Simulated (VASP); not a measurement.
# Ac2TeO2 (P-3m1) in VASP: notebook, part 2 of 2

VASP 6.6.1. Earlier steps stand in the parts before.

**4. Single point, PBEsol (28.88 Å³/atom)**

This run uses another cell than the first one, of 28.88 Å³/atom.

INCAR reads:

```
PREC = Accurate
ENCUT = 520
EDIFF = 1E-6
ISMEAR = 0
SIGMA = 0.05
LREAL = F
LASPH = T
NELM = 100
ALGO = Normal
ISIF = 2
LWAVE = F
LCHARG = F
GGA = PS
NBANDS = 28
```

KPOINTS reads:

```
Automatic mesh
0
Gamma
  6 6 4
```

POSCAR reads:

```
Ac2TeO2
1.0
    4.5534850153      0.0000000000      0.0000000000
   -2.2767425076      3.9434336990      0.0000000000
    0.0000000000      0.0000000000      8.0407894259
Ac O Te
2 2 1
Direct
    0.3333333333      0.6666666667      0.3075358030
    0.6666666667      0.3333333333      0.6924641970
    0.3333333333      0.6666666667      0.6068652019
    0.6666666667      0.3333333333      0.3931347981
    0.0000000000      0.0000000000      0.0000000000
```

Potentials or basis: VASP PAW PBE potentials, release 64 (Ac, O, Te).

Launch:

```sh
$ cat potpaw_PBE.64/Ac/POTCAR potpaw_PBE.64/O/POTCAR potpaw_PBE.64/Te/POTCAR > POTCAR
$ mpirun -np 1 vasp_std > vasp.out
```

OUTCAR:

```text
PREC = Accurate
   ENCUT = 520
   EDIFF = 1E-6
   ISMEAR = 0
   LREAL = F
   LASPH = T
   NELM = 100
   ISIF = 2
   GGA = PS

 ion  position               nearest neighbor table
   1  0.333  0.667  0.308-   3 2.41   4 2.72   4 2.72   4 2.72   5 3.61   5 3.61   5 3.61
   2  0.667  0.333  0.692-   4 2.41   3 2.72   3 2.72   3 2.72   5 3.61   5 3.61   5 3.61
   3  0.333  0.667  0.607-   1 2.41   2 2.72   2 2.72   2 2.72
   4  0.667  0.333  0.393-   2 2.41   1 2.72   1 2.72   1 2.72
   5  0.000  0.000  0.000-   1 3.61   2 3.61   1 3.61   2 3.61   2 3.61   1 3.61

  LATTYP: Found a hexagonal cell.
 ALAT       =     4.5534850153
 C/A-ratio  =     1.7658539336

  Lattice vectors:

 A1 = (   4.5534850153,   0.0000000000,   0.0000000000)
 A2 = (  -2.2767425076,   3.9434336990,   0.0000000000)
 A3 = (   0.0000000000,   0.0000000000,   8.0407894259)

Analysis of symmetry for initial positions (statically):
=====================================================================
 Subroutine PRICEL returns:
[... 176 lines left out ...]

 E-fermi :   4.6294     XC(G=0):  -9.2465

 val. band max:        4.3656763630   @ k =   0.0000   0.0000   0.5000
 cond. band min:       5.1855278318   @ k =   0.0000   0.0000   0.0000
 fundamental gap:      0.8198514688
 Fermi energy:         4.6294423182

 k-point     1 :       0.0000    0.0000    0.0000
  band No.  band energies     occupation
      1     -30.1352      2.00000
      2     -30.0820      2.00000
      3     -13.3970      2.00000
      4     -12.6973      2.00000
      5      -9.8443      2.00000
      6      -9.8443      2.00000
[... 733 lines left out ...]
     27       9.5481      0.00000
     28       9.6732      0.00000

------------------------ aborting loop because EDIFF is reached ----------------------------------------

  FORCE on cell =-STRESS in cart. coord.  units (eV):
  Direction    XX          YY          ZZ          XY          YZ          ZX
  --------------------------------------------------------------------------------------
  -------------------------------------------------------------------------------------
  Total       -8.3159004     -8.3159004     -7.7654264     -0.0000000      0.0000000      0.0000000
  in kB      -92.2789661    -92.2789661    -86.1705262     -0.0000000      0.0000000      0.0000000
  external PRESSURE =     -90.2428195 kB  Pullay stress =       0.0000000 kB

 VOLUME and BASIS-vectors are now :
 -----------------------------------------------------------------------------
  energy-cutoff  :      520.00
  volume of cell :      144.38
      direct lattice vectors                 reciprocal lattice vectors
     4.553485015  0.000000000  0.000000000     0.219612011  0.126793054  0.000000000
    -2.276742508  3.943433699  0.000000000     0.000000000  0.253586107  0.000000000
     0.000000000  0.000000000  8.040789426     0.000000000  0.000000000  0.124365898

 POSITION                                       TOTAL-FORCE (eV/Angst)
 -----------------------------------------------------------------------------------
     -0.00000      2.62896      2.47283         0.000000     -0.000000      0.002024
      2.27674      1.31448      5.56796         0.000000      0.000000     -0.002024
     -0.00000      2.62896      4.87968        -0.000000      0.000000      0.024605
      2.27674      1.31448      3.16111         0.000000      0.000000     -0.024605
      0.00000      0.00000      0.00000        -0.000000      0.000000      0.000000
 -----------------------------------------------------------------------------------
    total drift:                               -0.000000     -0.000000     -0.000000

  FREE ENERGIE OF THE ION-ELECTRON SYSTEM (eV)
  ---------------------------------------------------
  free  energy   TOTEN  =       -36.6300026896 eV

  energy  without entropy=      -36.6300026896  energy(sigma->0) =      -36.63000269
```

Wall time 1.7 min (1 thread of Intel Xeon Platinum 8488C (Sapphire Rapids), shared host); peak memory 0.33 GiB.

What came out:

```yaml
Free_energy: -36.6300 eV
Pressure: -9.0 GPa
Largest_force: 0.025 eV/Å
Band_gap_on_the_k_mesh: 0.82 eV (least direct gap 0.90 eV)
```

Forces on the atoms (eV/Å):
```
Ac   0.000  0.000  0.002
Ac   0.000  0.000 -0.002
O    0.000  0.000  0.025
O    0.000  0.000 -0.025
Te   0.000  0.000  0.000
```

Stress tensor (GPa, compression positive):
```
-9.23  0.00  0.00
 0.00 -9.23  0.00
 0.00  0.00 -8.62
```

Levels at points of the mesh, in eV from the valence-band top:
| k point | band 17 | band 18 | band 19 | band 20 | band 21 | band 22 | band 23 | band 24 |
| --- | --- | --- | --- | --- | --- | --- | --- | --- |
| (0.00, 0.00, 0.00) | -2.97 | -1.08 | -0.08 | -0.08 | 0.82 | 3.39 | 3.51 | 3.51 |
| (0.50, 0.00, 0.00) | -2.28 | -2.02 | -1.37 | -0.58 | 1.80 | 3.53 | 3.70 | 3.88 |
| (0.00, 0.00, 0.50) | -2.43 | -2.12 | 0.00 | 0.00 | 2.05 | 2.18 | 3.86 | 3.86 |
| (0.50, 0.00, 0.50) | -2.28 | -1.70 | -1.27 | -0.63 | 2.31 | 2.54 | 3.82 | 3.92 |

Caveat: the cell stands under tension; the PAW data sets were made with another functional, which shifts forces and pressure a little; spin-orbit coupling is left out, which moves the levels of the heavy elements.

**5. Relaxation of shape and atoms at fixed volume, PBEsol (28.88 Å³/atom)**

This run uses another cell than the first one, of 28.88 Å³/atom.

INCAR reads:

```
PREC = Accurate
ENCUT = 600
EDIFF = 1E-7
ISMEAR = 0
SIGMA = 0.05
LREAL = False
LASPH = True
NELM = 100
ALGO = Normal
ISIF = 4
LWAVE = False
LCHARG = False
GGA = PS
IBRION = 2
NSW = 60
EDIFFG = -0.04
```

KPOINTS reads:

```
regular mesh
0
Gamma
  6 6 4
```

POSCAR reads:

```
Ac2TeO2
1.0
    4.5762290735      0.0000000000      0.0000000000
   -2.2881145367      3.9631306312      0.0000000000
    0.0000000000      0.0000000000      7.9610618955
Ac O Te
2 2 1
Direct
    0.3333333333      0.6666666667      0.3100385668
    0.6666666667      0.3333333333      0.6899614332
    0.3333333333      0.6666666667      0.6027079361
    0.6666666667      0.3333333333      0.3972920639
    0.0000000000      0.0000000000      0.0000000000
```

Potentials or basis: VASP PAW PBE potentials, release 64 (Ac, O, Te).

Launch:

```sh
$ cat potpaw_PBE.64/Ac/POTCAR potpaw_PBE.64/O/POTCAR potpaw_PBE.64/Te/POTCAR > POTCAR
$ mpirun -np 1 vasp_std > vasp.out
```

OUTCAR:

```text
PREC = Accurate
   ENCUT = 600
   EDIFF = 1E-7
   ISMEAR = 0
   LREAL = False
   LASPH = True
   NELM = 100
   ISIF = 4
   GGA = PS
   IBRION = 2
   NSW = 60
   EDIFFG = -0.04

 ion  position               nearest neighbor table
   1  0.333  0.667  0.310-   3 2.33   4 2.73   4 2.73   4 2.73   5 3.62   5 3.62   5 3.62
   2  0.667  0.333  0.690-   4 2.33   3 2.73   3 2.73   3 2.73   5 3.62   5 3.62   5 3.62
   3  0.333  0.667  0.603-   1 2.33   2 2.73   2 2.73   2 2.73
   4  0.667  0.333  0.397-   2 2.33   1 2.73   1 2.73   1 2.73
   5  0.000  0.000  0.000-   1 3.62   2 3.62   1 3.62   2 3.62   2 3.62   1 3.62

  LATTYP: Found a hexagonal cell.
 ALAT       =     4.5762290735
 C/A-ratio  =     1.7396554603

  Lattice vectors:

 A1 = (   4.5762290735,   0.0000000000,   0.0000000000)
 A2 = (  -2.2881145367,   3.9631306312,   0.0000000000)
 A3 = (   0.0000000000,   0.0000000000,   7.9610618955)

Analysis of symmetry for initial positions (statically):
=====================================================================
 Subroutine PRICEL returns:
 Original cell was already a primitive cell.

 Routine SETGRP: Setting up the symmetry group for a
 hexagonal supercell.

 Subroutine GETGRP returns: Found 12 space group operations
 (whereof 12 operations were pure point group operations)
 out of a pool of 24 trial point group operations.

The static configuration has the point symmetry D_3d.

Analysis of symmetry for dynamics (positions and initial velocities):
=====================================================================
 Subroutine PRICEL returns:
 Original cell was already a primitive cell.

 Routine SETGRP: Setting up the symmetry group for a
 hexagonal supercell.

 Subroutine GETGRP returns: Found 12 space group operations
 (whereof 12 operations were pure point group operations)
 out of a pool of 24 trial point group operations.

The dynamic configuration has the point symmetry D_3d.

 Subroutine INISYM returns: Found 12 space group operations
 (whereof 12 operations are pure point group operations),
 and found     1 'primitive' translations

----------------------------------------------------------------------------------------

                                     Primitive cell

  volume of cell :     144.3834

  direct lattice vectors                    reciprocal lattice vectors
     4.576229074  0.000000000  0.000000000     0.218520529  0.126162886  0.000000000
    -2.288114537  3.963130631  0.000000000     0.000000000  0.252325773  0.000000000
     0.000000000  0.000000000  7.961061896     0.000000000  0.000000000  0.125611384

  length of vectors
     4.576229074  4.576229073  7.961061896     0.252325773  0.252325773  0.125611384

  position of ions in fractional coordinates (direct lattice)
     0.333333333  0.666666667  0.310038567
     0.666666667  0.333333333  0.689961433
     0.333333333  0.666666667  0.602707936
     0.666666667  0.333333333  0.397292064
     0.000000000  0.000000000  0.000000000

  ion indices of the primitive-cell ions
   primitive index   ion index
                 1           1
                 2           2
                 3           3
                 4           4
                 5           5

----------------------------------------------------------------------------------------

 KPOINTS: regular mesh

Automatic generation of k-mesh.
 Grid dimensions read from file:
 generate k-points for:    6    6    4

 Generating k-lattice:

  Cartesian coordinates                     Fractional coordinates (reciprocal lattice)
     0.036420088  0.021027148  0.000000000     0.166666667  0.000000000  0.000000000
     0.000000000  0.042054295  0.000000000     0.000000000  0.166666667  0.000000000
     0.000000000  0.000000000  0.031402846     0.000000000  0.000000000  0.250000000

  Length of vectors
     0.042054295  0.042054295  0.031402846

  Shift w.r.t. Gamma in fractional coordinates (k-lattice)
     0.000000000  0.000000000  0.000000000

 Subroutine IBZKPT returns following result:
 ===========================================

 Found     24 irreducible k-points:

 Following reciprocal coordinates:
            Coordinates               Weight
  0.000000  0.000000  0.000000      1.000000
  0.166667 -0.000000  0.000000      6.000000
  0.333333  0.000000  0.000000      6.000000
  0.500000 -0.000000  0.000000      3.000000
  0.166667  0.166667  0.000000      6.000000
  0.333333  0.166667  0.000000     12.000000
[... 16 lines left out ...]
  0.333333  0.166667  0.500000     12.000000
  0.333333  0.333333  0.500000      2.000000
   k-points           NKPTS =     24   k-points in BZ     NKDIM =     24   number of bands    NBANDS=     24
   number of dos      NEDOS =    301   number of ions     NIONS =      5
   total plane-waves  NPLWV = 102400
   dimension x,y,z NGX =    40 NGY =   40 NGZ =   64
   dimension x,y,z NGXF=    80 NGYF=   80 NGZF=  128
   ions per type =               2   2   1
   NGX,Y,Z   is equivalent  to a cutoff of  14.53, 14.53, 13.36 a.u.
   NGXF,Y,Z  is equivalent  to a cutoff of  29.06, 29.06, 26.73 a.u.
 SYSTEM =  unknown system
   PREC   = accura    normal or accurate (medium, high low for compatibility)
   ISTART =      0    job   : 0-new  1-cont  2-samecut
   ICHARG =      2    charge: 1-file 2-atom 10-const
   ISPIN  =      1    spin polarized calculation?
   LNONCOLLINEAR =      F non collinear calculations
   LSORBIT =      F    spin-orbit coupling
   LASPH  =      T    aspherical Exc in radial PAW
   ENCUT  =  600.0 eV  44.10 Ry    6.64 a.u.   9.14  9.14 15.90*2*pi/ulx,y,z
   NELM   =    100;   NELMIN=  2; NELMDL= -5     # of ELM steps
   EDIFF  = 0.1E-06   stopping-criterion for ELM
   LREAL  =      F    real-space projection
   EDIFFG = -.4E-01   stopping-criterion for IOM
   NSW    =     60    number of steps for IOM
   IBRION =      2    ionic relax: 0-MD 1-quasi-New 2-CG
   NFREE  =      1    steps in history (QN), initial steepest desc. (CG)
   ISIF   =      4    stress and relaxation
   ISYM   =      2    0-nonsym 1-usesym 2-fastsym
   POTIM  = 0.5000    time-step for ionic-motion
   TEBEG  =    0.0;   TEEND  =   0.0 temperature during run
   PSTRESS=    0.0 pullay stress
   NELECT =      40.0000    total number of electrons
   NUPDOWN=      -1.0000    fix difference up-down
   EMIN   =  10.00;   EMAX   =-10.00  energy-range for DOS
[... 5 lines left out ...]
     AMIX     =   0.40;   BMIX     =  1.00
     AMIX_MAG =   1.60;   BMIX_MAG =  1.00
  volume/ion in A,a.u.               =      28.88       194.87
  Fermi-wavevector in a.u.,A,eV,Ry     =   1.067224  2.016762 15.496602  1.138968
  Thomas-Fermi vector in A             =   2.202834
   LORBIT       =      0    0 simple, 1 ext, 2 COOP (PROOUT), +10 PAW based schemes
   GGA     = PS    functional components
   LHFCALC =     F    Hartree Fock is set to
   AEXX    =    0.0000 exact exchange contribution
   IVDW    =     0    specifies the selected vdW correction
   LEPSILON=     F    determine dielectric tensor
   LRPA    =     F    only Hartree local field effects (RPA)
 conjugate gradient relaxation of ions
 non-spin polarized calculation
 Gauss-broadening in eV      SIGMA  =   0.05
  energy-cutoff  :      600.00
  volume of cell :      144.38
 maximum number of plane-waves:      4869
 NGX is ok and might be reduce to    40
   NGX = 19   NGY = 19   NGZ = 31

--------------------------------------- Ionic step        1  -------------------------------------------

 number of electron      40.0000000 magnetization

 Free energy of the ion-electron system (eV)
  ---------------------------------------------------
  ext. energy  EPLUGINS =         0.00000000
  ---------------------------------------------------
  free energy    TOTEN  =       -36.59939448 eV

  energy without entropy =      -36.59939448  energy(sigma->0) =      -36.59939448

------------------------ aborting loop because EDIFF is reached ----------------------------------------

  FORCE on cell =-STRESS in cart. coord.  units (eV):
  Direction    XX          YY          ZZ          XY          YZ          ZX
  --------------------------------------------------------------------------------------
  -------------------------------------------------------------------------------------
  Total       -7.8993063     -7.8993063     -5.7235292     -0.0000000      0.0000000     -0.0000000
  in kB      -87.6561504    -87.6561504    -63.5122267     -0.0000000      0.0000000     -0.0000000
  external PRESSURE =     -79.6081758 kB  Pullay stress =       0.0000000 kB
[... 141 lines left out ...]
  energy  without entropy=      -36.6337426662  energy(sigma->0) =      -36.63374267

--------------------------------------- Ionic step        5  -------------------------------------------

 number of electron      39.9999999 magnetization

 Free energy of the ion-electron system (eV)
  ---------------------------------------------------
  ext. energy  EPLUGINS =         0.00000000
  ---------------------------------------------------
  free energy    TOTEN  =       -36.63471526 eV

  energy without entropy =      -36.63471526  energy(sigma->0) =      -36.63471526

 E-fermi :   4.7714     XC(G=0):  -9.2486

 val. band max:        4.4376271512   @ k =   0.0000   0.0000   0.5000
 cond. band min:       5.1531235200   @ k =   0.0000   0.0000   0.0000
 fundamental gap:      0.7154963687
 Fermi energy:         4.7713670923

 k-point     1 :       0.0000    0.0000    0.0000
  band No.  band energies     occupation
      1     -30.1502      2.00000
      2     -30.0974      2.00000
      3     -13.4127      2.00000
      4     -12.7076      2.00000
      5      -9.8543      2.00000
      6      -9.8543      2.00000
[... 669 lines left out ...]
  FREE ENERGIE OF THE ION-ELECTRON SYSTEM (eV)
  ---------------------------------------------------
  free  energy   TOTEN  =       -36.6347152557 eV

  energy  without entropy=      -36.6347152557  energy(sigma->0) =      -36.63471526

 reached required accuracy - stopping structural energy minimisation
```

CONTCAR:

```text
Ac2TeO2
   1.00000000000000
     4.5360977924375891   -0.0000000000129330   -0.0000000000000000
    -2.2680488961804333    3.9283759223144887    0.0000000000000000
    -0.0000000000000000    0.0000000000000000    8.1025495333659947
  Ac              O               Te
     2     2     1
Direct
     0.3333333332999970    0.6666666667000030    0.3082273408020725
     0.6666666667000030    0.3333333332999970    0.6917726591979274
     0.3333333332999970    0.6666666667000030    0.6066848998063820
     0.6666666667000030    0.3333333332999970    0.3933151001936180
     0.0000000000000000    0.0000000000000000    0.0000000000000000

  0.00000000E+00  0.00000000E+00  0.00000000E+00
  0.00000000E+00  0.00000000E+00  0.00000000E+00
  0.00000000E+00  0.00000000E+00  0.00000000E+00
  0.00000000E+00  0.00000000E+00  0.00000000E+00
  0.00000000E+00  0.00000000E+00  0.00000000E+00
```

It took 6.1 min on 1 thread of Intel Xeon Platinum 8488C (Sapphire Rapids), shared host; peak memory 0.41 GiB.

Results:

* Free energy: -36.6347 eV
* Energy gained by relaxing: 7.1 meV/atom
* Ionic steps: 5
* Pressure after relaxing: -9.1 GPa
* Largest force after relaxing: 0.025 eV/Å
* Band gap on the k mesh: 0.72 eV (least direct gap 0.79 eV)

Forces in eV/Å, atoms in the order of the input:
```
Ac   0.000  0.000 -0.025
Ac   0.000  0.000  0.025
O    0.000  0.000  0.020
O    0.000  0.000 -0.020
Te   0.000  0.000  0.000
```

The path:
```tsv
step	energy change (eV)	largest force (eV/Å)	pressure (GPa)	volume (Å³)
1	0.0000	0.4995	-7.96	144.38
2	-0.0316	0.1399	-9.07	144.38
3	-0.0316	0.1378	-9.09	144.38
4	-0.0343	0.0806	-9.11	144.38
5	-0.0353	0.0254	-9.13	144.38
```

Final structure:
```yaml
crystal:
  lattice:
    - [4.53610, 0.00000, 0.00000]
    - [-2.26805, 3.92838, 0.00000]
    - [0.00000, 0.00000, 8.10255]
  atoms:
    - { symbol: Ac, position: [0.33333, 0.66667, 0.30823] }
    - { symbol: Ac, position: [0.66667, 0.33333, 0.69177] }
    - { symbol: O, position: [0.33333, 0.66667, 0.60668] }
    - { symbol: O, position: [0.66667, 0.33333, 0.39332] }
    - { symbol: Te, position: [0.00000, 0.00000, 0.00000] }
```

Caveat: the PAW data sets were made with another functional, which shifts forces and pressure a little; spin-orbit coupling is left out, which moves the levels of the heavy elements. A k mesh can miss the band edges.

**6. Overview**

```csv
task,cell,cutoff (eV),gap on the mesh (eV),pressure (GPa),largest force (eV/Å)
relaxation of shape and atoms at fixed volume,"relaxed from a = 4.247, b = 4.247, c = 7.751 Å, angles 90.0, 90.0, 120.0°, 5 atoms, atomic positions A",600,1.07,0.0,-
single point,"a = 4.769, b = 4.769, c = 8.123 Å, angles 90.0, 90.0, 120.0°, 5 atoms, atomic positions B",520,2.00,-13.9,2.17
single point,"a = 4.553, b = 4.553, c = 8.041 Å, angles 90.0, 90.0, 120.0°, 5 atoms, atomic positions C",520,0.82,-9.0,0.02
relaxation of shape and atoms at fixed volume,"relaxed from a = 4.576, b = 4.576, c = 7.961 Å, angles 90.0, 90.0, 120.0°, 5 atoms, atomic positions D",600,0.72,-9.1,0.03
```

Alike in all rows: level PBEsol; potentials or basis VASP PAW PBE potentials, release 64 (Ac, O, Te); no spin polarisation; k mesh 6 × 6 × 4; smearing gaussian 0.05 eV.

Caveats: the PAW data sets were made with another functional, which shifts forces and pressure a little; spin-orbit coupling is left out, which moves the levels of the heavy elements; the cell stands under tension (at least some runs).

Absolute energies hang on the potentials; compare differences alone.
